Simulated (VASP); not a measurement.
# TePtSe in VASP: a series of runs

TePtSe is run at these levels: r2SCAN; tasks: single point, relaxation of cell and atoms.

Program: VASP 6.6.1. These are calculated values, not measurements. Logs are shortened: lines on timing, memory, paths and dates and some standing lists are left out, and cuts for length are marked.

## 1. The cell of the first run

The cell holds a slab with vacuum, 3 atoms: a = 3.965 Å, b = 3.965 Å, c = 18.714 Å, α = 90.00°, β = 90.00°, γ = 120.00°.

## 2. Single point, r2SCAN (plane stretched by 1.03)

Contents of POSCAR:

```
TePtSe
1.0
    3.9650926632      0.0000000000      0.0000000000
   -1.9825463316      3.4338709746      0.0000000000
    0.0000000000      0.0000000000     18.7144000000
Pt Se Te
1 1 1
Direct
    0.0000000000      0.0000000000      0.5029339264
    0.3333333333      0.6666666667      0.5725219342
    0.6666666667      0.3333333333      0.4274780658
```

Contents of INCAR.step1:

```
SYSTEM = TePtSe
PREC = Accurate
ENCUT = 440
ISMEAR = -1
SIGMA = 0.02
LREAL = .FALSE.
LASPH = .TRUE.
NELM = 120
LDIPOL = .TRUE.
IDIPOL = 3
DIPOL = 0.5 0.5 0.501
NBANDS = 18
GGA = PE
ALGO = Normal
EDIFF = 1E-5
LWAVE = .TRUE.
LCHARG = .FALSE.
GGA_COMPAT = .FALSE.
NELMDL = -8
```

Contents of INCAR.step2:

```
SYSTEM = TePtSe
PREC = Accurate
ENCUT = 440
EDIFF = 1E-6
ISMEAR = -1
SIGMA = 0.02
LREAL = .FALSE.
LASPH = .TRUE.
NELM = 120
ALGO = Normal
ISIF = 2
LWAVE = .FALSE.
LCHARG = .FALSE.
LDIPOL = .TRUE.
IDIPOL = 3
DIPOL = 0.5 0.5 0.501
METAGGA = R2SCAN
LMIXTAU = .TRUE.
NBANDS = 18
ISTART = 1
GGA_COMPAT = .FALSE.
```

Contents of KPOINTS:

```
regular mesh
0
G
  9 9 1
  0 0 0
```

Potentials or basis: VASP PAW PBE potentials, release 64 (Pt, Se, Te).

Started as:

```sh
$ cat potpaw_PBE.64/Pt/POTCAR potpaw_PBE.64/Se/POTCAR potpaw_PBE.64/Te/POTCAR > POTCAR
$ cp INCAR.step1 INCAR
$ mpirun -np 1 vasp_std > vasp.out
$ cp INCAR.step2 INCAR
$ mpirun -np 1 vasp_std > vasp.out
```

OUTCAR:

```text
SYSTEM = TePtSe
   PREC = Accurate
   ENCUT = 440
   EDIFF = 1E-6
   ISMEAR = -1
   LREAL = .FALSE.
   LASPH = .TRUE.
   NELM = 120
   ISIF = 2
   METAGGA = R2SCAN
   ISTART = 1

 ion  position               nearest neighbor table
   1  0.000  0.000  0.503-   2 2.63   2 2.63   2 2.63   3 2.69   3 2.69   3 2.69
   2  0.333  0.667  0.573-   1 2.63   1 2.63   1 2.63
   3  0.667  0.333  0.427-   1 2.69   1 2.69   1 2.69

  LATTYP: Found a hexagonal cell.
 ALAT       =     3.9650926632
 C/A-ratio  =     4.7197888144

  Lattice vectors:

 A1 = (   3.9650926632,   0.0000000000,   0.0000000000)
 A2 = (  -1.9825463316,   3.4338709746,   0.0000000000)
 A3 = (   0.0000000000,   0.0000000000,  18.7144000000)

Analysis of symmetry for initial positions (statically):
=====================================================================
 Subroutine PRICEL returns:
 Original cell was already a primitive cell.

 Routine SETGRP: Setting up the symmetry group for a
 hexagonal supercell.

 Subroutine GETGRP returns: Found  6 space group operations
 (whereof  6 operations were pure point group operations)
 out of a pool of 24 trial point group operations.

The static configuration has the point symmetry C_3v.

Analysis of symmetry for dynamics (positions and initial velocities):
=====================================================================
 Subroutine PRICEL returns:
 Original cell was already a primitive cell.

 Routine SETGRP: Setting up the symmetry group for a
 hexagonal supercell.

 Subroutine GETGRP returns: Found  6 space group operations
 (whereof  6 operations were pure point group operations)
 out of a pool of 24 trial point group operations.

The dynamic configuration has the point symmetry C_3v.

 Subroutine INISYM returns: Found  6 space group operations
 (whereof  6 operations are pure point group operations),
 and found     1 'primitive' translations

----------------------------------------------------------------------------------------

                                     Primitive cell

  volume of cell :     254.8081

  direct lattice vectors                    reciprocal lattice vectors
     3.965092663  0.000000000  0.000000000     0.252200916  0.145608267  0.000000000
    -1.982546332  3.433870975  0.000000000     0.000000000  0.291216533  0.000000000
     0.000000000  0.000000000 18.714400000     0.000000000  0.000000000  0.053434788

  length of vectors
     3.965092663  3.965092663 18.714400000     0.291216533  0.291216533  0.053434788

  position of ions in fractional coordinates (direct lattice)
     0.000000000  0.000000000  0.502933926
     0.333333333  0.666666667  0.572521934
     0.666666667  0.333333333  0.427478066

  ion indices of the primitive-cell ions
   primitive index   ion index
                 1           1
                 2           2
                 3           3

----------------------------------------------------------------------------------------

 KPOINTS: regular mesh

Automatic generation of k-mesh.
 Grid dimensions read from file:
 generate k-points for:    9    9    1

 Generating k-lattice:

  Cartesian coordinates                     Fractional coordinates (reciprocal lattice)
     0.028022324  0.016178696  0.000000000     0.111111111 -0.000000000  0.000000000
     0.000000000  0.032357393  0.000000000     0.000000000  0.111111111  0.000000000
     0.000000000  0.000000000  0.053434788     0.000000000  0.000000000  1.000000000

  Length of vectors
     0.032357393  0.032357393  0.053434788

  Shift w.r.t. Gamma in fractional coordinates (k-lattice)
     0.000000000  0.000000000  0.000000000

 Subroutine IBZKPT returns following result:
 ===========================================

 Found     12 irreducible k-points:

 Following reciprocal coordinates:
            Coordinates               Weight
  0.000000  0.000000  0.000000      1.000000
  0.111111  0.000000  0.000000      6.000000
  0.222222  0.000000  0.000000      6.000000
  0.333333  0.000000  0.000000      6.000000
  0.444444  0.000000  0.000000      6.000000
  0.111111  0.111111  0.000000      6.000000
  0.222222  0.111111  0.000000     12.000000
  0.333333  0.111111  0.000000     12.000000
  0.444444  0.111111  0.000000      6.000000
  0.222222  0.222222  0.000000      6.000000
  0.333333  0.222222  0.000000     12.000000
  0.333333  0.333333  0.000000      2.000000
   k-points           NKPTS =     12   k-points in BZ     NKDIM =     12   number of bands    NBANDS=     18
   number of dos      NEDOS =    301   number of ions     NIONS =      3
   total plane-waves  NPLWV = 100352
   dimension x,y,z NGX =    28 NGY =   28 NGZ =  128
   dimension x,y,z NGXF=    56 NGYF=   56 NGZF=  256
   ions per type =               1   1   1
   NGX,Y,Z   is equivalent  to a cutoff of  11.74, 11.74, 11.37 a.u.
   NGXF,Y,Z  is equivalent  to a cutoff of  23.48, 23.48, 22.74 a.u.
 SYSTEM =  TePtSe
   PREC   = accura    normal or accurate (medium, high low for compatibility)
   ISTART =      1    job   : 0-new  1-cont  2-samecut
   ICHARG =      0    charge: 1-file 2-atom 10-const
   ISPIN  =      1    spin polarized calculation?
   LNONCOLLINEAR =      F non collinear calculations
   LSORBIT =      F    spin-orbit coupling
   LASPH  =      T    aspherical Exc in radial PAW
   ENCUT  =  440.0 eV  32.34 Ry    5.69 a.u.   6.78  6.78 32.01*2*pi/ulx,y,z
   NELM   =    120;   NELMIN=  2; NELMDL=  0     # of ELM steps
   EDIFF  = 0.1E-05   stopping-criterion for ELM
   LREAL  =      F    real-space projection
   EDIFFG = 0.1E-04   stopping-criterion for IOM
   NSW    =      0    number of steps for IOM
   IBRION =     -1    ionic relax: 0-MD 1-quasi-New 2-CG
   NFREE  =      0    steps in history (QN), initial steepest desc. (CG)
   ISIF   =      2    stress and relaxation
   ISYM   =      2    0-nonsym 1-usesym 2-fastsym
   POTIM  = 0.5000    time-step for ionic-motion
   TEBEG  =    0.0;   TEEND  =   0.0 temperature during run
   PSTRESS=    0.0 pullay stress
   NELECT =      22.0000    total number of electrons
   NUPDOWN=      -1.0000    fix difference up-down
   EMIN   =  10.00;   EMAX   =-10.00  energy-range for DOS
   EFERMI =   0.00;   METHOD = LEGACY
   ISMEAR =    -1;   SIGMA  =   0.02  broadening in eV -4-tet -1-fermi 0-gaus
   EFERMI_NEDOS =   21; number of points for ismear=-14 and -15
   IALGO  =     38    algorithm
   IMIX   =      4    mixing-type and parameters
     AMIX     =   0.40;   BMIX     =  1.00
     AMIX_MAG =   1.60;   BMIX_MAG =  1.00
  volume/ion in A,a.u.               =      84.94       573.18
  Fermi-wavevector in a.u.,A,eV,Ry     =   0.723566  1.367341  7.123294  0.523547
  Thomas-Fermi vector in A             =   1.813815
   LORBIT       =      0    0 simple, 1 ext, 2 COOP (PROOUT), +10 PAW based schemes
   METAGGA = R2SCAN    functional components
   LHFCALC =     F    Hartree Fock is set to
   AEXX    =    0.0000 exact exchange contribution
   IVDW    =     0    specifies the selected vdW correction
   LEPSILON=     F    determine dielectric tensor
   LRPA    =     F    only Hartree local field effects (RPA)
 non-spin polarized calculation
  energy-cutoff  :      440.00
  volume of cell :      254.81
 maximum number of plane-waves:      5360
 NGX is ok and might be reduce to    28
   NGX = 13   NGY = 13   NGZ = 65

 number of electron      21.9999997 magnetization

 dipolmoment           0.000000      0.000000      0.066018 electrons x Angstroem

 Free energy of the ion-electron system (eV)
  ---------------------------------------------------
  ext. energy  EPLUGINS =         0.00000000
  ---------------------------------------------------
  free energy    TOTEN  =       -92.30502213 eV

  energy without entropy =      -92.30502213  energy(sigma->0) =      -92.30502213

 E-fermi :  -1.9520     XC(G=0):  -3.5718

 val. band max:       -2.4157649604   @ k =   0.1111   0.1111   0.0000
 cond. band min:      -1.2173768917   @ k =   0.2222   0.0000   0.0000
 fundamental gap:      1.1983880686
 Fermi energy:        -1.9519894566

 k-point     1 :       0.0000    0.0000    0.0000
  band No.  band energies     occupation
      1     -16.0013      2.00000
      2     -13.9433      2.00000
      3      -7.2434      2.00000
      4      -7.2434      2.00000
      5      -7.2307      2.00000
      6      -5.3340      2.00000
[... 10 lines left out ...]
     17       3.6511      0.00000
     18       4.5813      0.00000

 k-point     2 :       0.1111    0.0000    0.0000
  band No.  band energies     occupation
      1     -15.8970      2.00000
      2     -13.9269      2.00000
      3      -7.2857      2.00000
      4      -7.1734      2.00000
      5      -7.0907      2.00000
      6      -5.4712      2.00000
[... 10 lines left out ...]
     17       3.8727      0.00000
     18       4.3909      0.00000

 k-point     3 :       0.2222    0.0000    0.0000
  band No.  band energies     occupation
      1     -15.6213      2.00000
      2     -13.8696      2.00000
      3      -7.2806      2.00000
      4      -7.0028      2.00000
      5      -6.8359      2.00000
      6      -5.9929      2.00000
[... 10 lines left out ...]
     17       4.2016      0.00000
     18       5.0012      0.00000

 k-point     4 :       0.3333    0.0000    0.0000
  band No.  band energies     occupation
      1     -15.2945      2.00000
      2     -13.7510      2.00000
      3      -7.5613      2.00000
      4      -6.8543      2.00000
      5      -6.7951      2.00000
      6      -6.0761      2.00000
[... 123 lines left out ...]
      4      -7.0040      2.00000
      5      -6.6596      2.00000
      6      -6.0953      2.00000
[... 10 lines left out ...]
     17       5.5253      0.00000
     18       5.8991      0.00000

 k-point    11 :       0.3333    0.2222    0.0000
  band No.  band energies     occupation
      1     -15.0212      2.00000
      2     -13.5056      2.00000
      3      -7.8406      2.00000
      4      -7.0003      2.00000
      5      -6.5895      2.00000
      6      -5.9113      2.00000
[... 10 lines left out ...]
     17       5.8617      0.00000
     18       6.2319      0.00000

 k-point    12 :       0.3333    0.3333    0.0000
  band No.  band energies     occupation
      1     -14.9808      2.00000
      2     -13.4353      2.00000
      3      -7.6629      2.00000
      4      -7.1981      2.00000
      5      -6.8413      2.00000
      6      -5.7821      2.00000
[... 10 lines left out ...]
     17       5.9735      0.00000
     18       6.6203      0.00000

------------------------ aborting loop because EDIFF is reached ----------------------------------------

 vacuum level on the upper side and lower side of the slab       (xc-potential included)         0.383        -0.468

  FORCE on cell =-STRESS in cart. coord.  units (eV):
  Direction    XX          YY          ZZ          XY          YZ          ZX
  --------------------------------------------------------------------------------------
  -------------------------------------------------------------------------------------
  Total       -3.4176189     -3.4176189     -1.7040612      0.0000000     -0.0000000     -0.0000000
  in kB      -21.4892370    -21.4892370    -10.7147622      0.0000000     -0.0000000     -0.0000000
  external PRESSURE =     -17.8977454 kB  Pullay stress =       0.0000000 kB

 VOLUME and BASIS-vectors are now :
 -----------------------------------------------------------------------------
  energy-cutoff  :      440.00
  volume of cell :      254.81
      direct lattice vectors                 reciprocal lattice vectors
     3.965092663  0.000000000  0.000000000     0.252200916  0.145608267  0.000000000
    -1.982546332  3.433870975  0.000000000     0.000000000  0.291216533  0.000000000
     0.000000000  0.000000000 18.714400000     0.000000000  0.000000000  0.053434788

 POSITION                                       TOTAL-FORCE (eV/Angst)
 -----------------------------------------------------------------------------------
      0.00000      0.00000      9.41211        -0.000000      0.000000     -0.162182
     -0.00000      2.28925     10.71440         0.000000      0.000000     -0.539706
      1.98255      1.14462      8.00000         0.000000     -0.000000      0.701888
 -----------------------------------------------------------------------------------
    total drift:                                0.000001     -0.000000     -0.000480

  FREE ENERGIE OF THE ION-ELECTRON SYSTEM (eV)
  ---------------------------------------------------
  free  energy   TOTEN  =       -92.3050221305 eV

  energy  without entropy=      -92.3050221305  energy(sigma->0) =      -92.30502213

 vacuum level on the upper side and lower side of the slab         3.598         2.721
```

Wall time 5.5 min (1 thread of Intel Xeon 8259CL, shared host); peak memory 0.34 GiB.

What came out:

```
Free energy            : -92.3050 eV
Largest force          : 0.702 eV/Å
Band gap on the k mesh : 1.20 eV (least direct gap 1.27 eV)
```

Forces on the atoms (eV/Å):
```
Pt   0.000  0.000 -0.162
Se   0.000  0.000 -0.540
Te   0.000  0.000  0.702
```

Caveat: the cell differs from its parent crystal (plane stretched by 1.03); the PAW data sets were made with another functional, which shifts forces and pressure a little; spin-orbit coupling is left out, which moves the levels of the heavy elements.

## 3. Single point, r2SCAN (plane stretched by 1.03)

POSCAR is that of step 2.

Contents of INCAR.step1:

```
ALGO = Normal ; DIPOL = 0.5 0.5 0.501
EDIFF = 1E-5 ; ENCUT = 440
GGA = PE ; GGA_COMPAT = F
IDIPOL = 3 ; ISMEAR = -1
LASPH = T ; LCHARG = F
LDIPOL = T ; LREAL = F
LWAVE = T ; NBANDS = 18
NELM = 120 ; NELMDL = -8
PREC = Accurate ; SIGMA = 0.02
```

Contents of INCAR.step2:

```
ALGO = Normal ; DIPOL = 0.5 0.5 0.501
EDIFF = 1E-6 ; ENCUT = 440
GGA_COMPAT = F ; IDIPOL = 3
ISIF = 2 ; ISMEAR = -1
ISTART = 1 ; LASPH = T
LCHARG = F ; LDIPOL = T
LMIXTAU = T ; LREAL = F
LWAVE = F ; METAGGA = R2SCAN
NBANDS = 18 ; NELM = 120
PREC = Accurate ; SIGMA = 0.02
```

Contents of KPOINTS:

```
k-points
0
Gamma
  9 9 1
```

Potentials or basis: VASP PAW PBE potentials, release 64 (Pt, Se, Te).

Started as:

```sh
$ cat potpaw_PBE.64/Pt/POTCAR potpaw_PBE.64/Se/POTCAR potpaw_PBE.64/Te/POTCAR > POTCAR
$ cp INCAR.step1 INCAR
$ mpirun -np 1 vasp_std > vasp.out
$ cp INCAR.step2 INCAR
$ mpirun -np 1 vasp_std > vasp.out
```

OUTCAR:

```text
EDIFF = 1E-6
   ENCUT = 440
   ISIF = 2
   ISMEAR = -1
   ISTART = 1
   LASPH = T
   LREAL = F
   METAGGA = R2SCAN
   NELM = 120
   PREC = Accurate

 ion  position               nearest neighbor table
   1  0.000  0.000  0.503-   2 2.63   2 2.63   2 2.63   3 2.69   3 2.69   3 2.69
   2  0.333  0.667  0.573-   1 2.63   1 2.63   1 2.63
   3  0.667  0.333  0.427-   1 2.69   1 2.69   1 2.69

  LATTYP: Found a hexagonal cell.
 ALAT       =     3.9650926632
 C/A-ratio  =     4.7197888144

  Lattice vectors:

 A1 = (   3.9650926632,   0.0000000000,   0.0000000000)
 A2 = (  -1.9825463316,   3.4338709746,   0.0000000000)
 A3 = (   0.0000000000,   0.0000000000,  18.7144000000)

Analysis of symmetry for initial positions (statically):
=====================================================================
 Subroutine PRICEL returns:
 Original cell was already a primitive cell.

 Routine SETGRP: Setting up the symmetry group for a
 hexagonal supercell.

 Subroutine GETGRP returns: Found  6 space group operations
[... 159 lines left out ...]
 cond. band min:      -1.2173768917   @ k =   0.2222   0.0000   0.0000
 fundamental gap:      1.1983880686
 Fermi energy:        -1.9519894566

 k-point     1 :       0.0000    0.0000    0.0000
  band No.  band energies     occupation
      1     -16.0013      2.00000
      2     -13.9433      2.00000
      3      -7.2434      2.00000
      4      -7.2434      2.00000
      5      -7.2307      2.00000
      6      -5.3340      2.00000
[... 229 lines left out ...]
      5      -6.8413      2.00000
      6      -5.7821      2.00000
[... 10 lines left out ...]
     17       5.9735      0.00000
     18       6.6203      0.00000

------------------------ aborting loop because EDIFF is reached ----------------------------------------

 vacuum level on the upper side and lower side of the slab       (xc-potential included)         0.383        -0.468

  FORCE on cell =-STRESS in cart. coord.  units (eV):
  Direction    XX          YY          ZZ          XY          YZ          ZX
  --------------------------------------------------------------------------------------
  -------------------------------------------------------------------------------------
  Total       -3.4176189     -3.4176189     -1.7040612      0.0000000     -0.0000000     -0.0000000
  in kB      -21.4892370    -21.4892370    -10.7147622      0.0000000     -0.0000000     -0.0000000
  external PRESSURE =     -17.8977454 kB  Pullay stress =       0.0000000 kB

 VOLUME and BASIS-vectors are now :
 -----------------------------------------------------------------------------
  energy-cutoff  :      440.00
  volume of cell :      254.81
      direct lattice vectors                 reciprocal lattice vectors
     3.965092663  0.000000000  0.000000000     0.252200916  0.145608267  0.000000000
    -1.982546332  3.433870975  0.000000000     0.000000000  0.291216533  0.000000000
     0.000000000  0.000000000 18.714400000     0.000000000  0.000000000  0.053434788

 POSITION                                       TOTAL-FORCE (eV/Angst)
 -----------------------------------------------------------------------------------
      0.00000      0.00000      9.41211        -0.000000      0.000000     -0.162182
     -0.00000      2.28925     10.71440         0.000000      0.000000     -0.539706
      1.98255      1.14462      8.00000         0.000000     -0.000000      0.701888
 -----------------------------------------------------------------------------------
    total drift:                                0.000001     -0.000000     -0.000480

  FREE ENERGIE OF THE ION-ELECTRON SYSTEM (eV)
  ---------------------------------------------------
  free  energy   TOTEN  =       -92.3050221305 eV

  energy  without entropy=      -92.3050221305  energy(sigma->0) =      -92.30502213

 vacuum level on the upper side and lower side of the slab         3.598         2.721
```

Wall time 5.6 min (1 thread of Intel Xeon 8259CL, shared host); peak memory 0.34 GiB.

Results:

```yaml
Free_energy: -92.3050 eV
Largest_force: 0.702 eV/Å
Band_gap_on_the_k_mesh: 1.20 eV (least direct gap 1.27 eV)
```

Forces on the atoms (eV/Å):
```
Pt   0.000  0.000 -0.162
Se   0.000  0.000 -0.540
Te   0.000  0.000  0.702
```

Caveat: the cell differs from its parent crystal (plane stretched by 1.03); the PAW data sets were made with another functional, which shifts forces and pressure a little; spin-orbit coupling is left out, which moves the levels of the heavy elements.

(Continued in part 2 of 2.)
